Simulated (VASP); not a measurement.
Write the native input for VASP 6.6.1 that does the following.

| Quantity | Value |
| --- | --- |
| Task | relaxation of the atoms |
| Functional | LDA |
| Potentials or basis | VASP PAW LDA potentials, release 64 (Cu) |
| Cutoff | 520 eV |
| k mesh | 6 × 6 × 1 |
| Occupations | gaussian, width 0.1 eV |
| Spin | no spin polarisation |
| Dipole correction | yes |
| Atoms held fixed (from 0) | [0, 1, 2, 3, 4, 5, 6, 7, 8, 9, 10, 11] |
| Further INCAR settings | ALGO = Normal; EDIFF = 1e-07; IBRION = 2; EDIFFG = -0.025; NSW = 36 |
| Atoms held along some axes (from 0) | atom 12 along a and b |

The structure of Cu lies in POSCAR:

```
Cu
1.0
    4.9751540563      0.0000000000      0.0000000000
    0.0000000000      4.9751540563      0.0000000000
    0.0000000000      0.0000000000     18.9178854445
Cu
13
Selective dynamics
Direct
    0.2500000000      0.2500000000      0.2114401217  F F F
    0.2500000000      0.7500000000      0.2114401217  F F F
    0.7500000000      0.2500000000      0.2114401217  F F F
    0.7500000000      0.7500000000      0.2114401217  F F F
    0.0000000000      0.0000000000      0.3017752139  F F F
    0.0000000000      0.5000000000      0.3017752139  F F F
    0.5000000000      0.0000000000      0.3017752139  F F F
    0.5000000000      0.5000000000      0.3017752139  F F F
    0.2500000000      0.2500000000      0.3921096502  F F F
    0.2500000000      0.7500000000      0.3921096502  F F F
    0.7500000000      0.2500000000      0.3921096502  F F F
    0.7500000000      0.7500000000      0.3921096502  F F F
    0.2500000000      0.2500000000      0.5316601305  F F T
```

These files were run (other wordings do the same):

INCAR

```
  ALGO = Normal
  DIPOL = 0.5 0.5 0.319
  EDIFF = 1E-7
  EDIFFG = -0.025
  ENCUT = 520
  IBRION = 2
  IDIPOL = 3
  ISIF = 2
  ISMEAR = 0
  LASPH = T
  LCHARG = F
  LDIPOL = T
  LREAL = F
  LUSENCCL = F
  LWAVE = F
  NELM = 80
  NSW = 36
  PREC = Accurate
  SIGMA = 0.1
```

KPOINTS

```
k-points
0
Gamma
  6 6 1
```

Potentials or basis: VASP PAW LDA potentials, release 64 (Cu).

Command:

```console
$ cat potpaw_LDA.64/Cu/POTCAR > POTCAR
$ mpirun -np 1 vasp_std > vasp.out
```

It gave:

```json
{
 "Energy gained by relaxing": "45.6 meV/atom",
 "Ionic steps": "9",
 "Band gap on the k mesh": "zero (an odd number of electrons rules out a gap without spin polarisation)"
}
```

Wall time 7.3 min on 1 × NVIDIA H100 80GB with 1 thread of Intel Xeon 8481C, with other jobs on the host, peak memory 1.4 GiB.
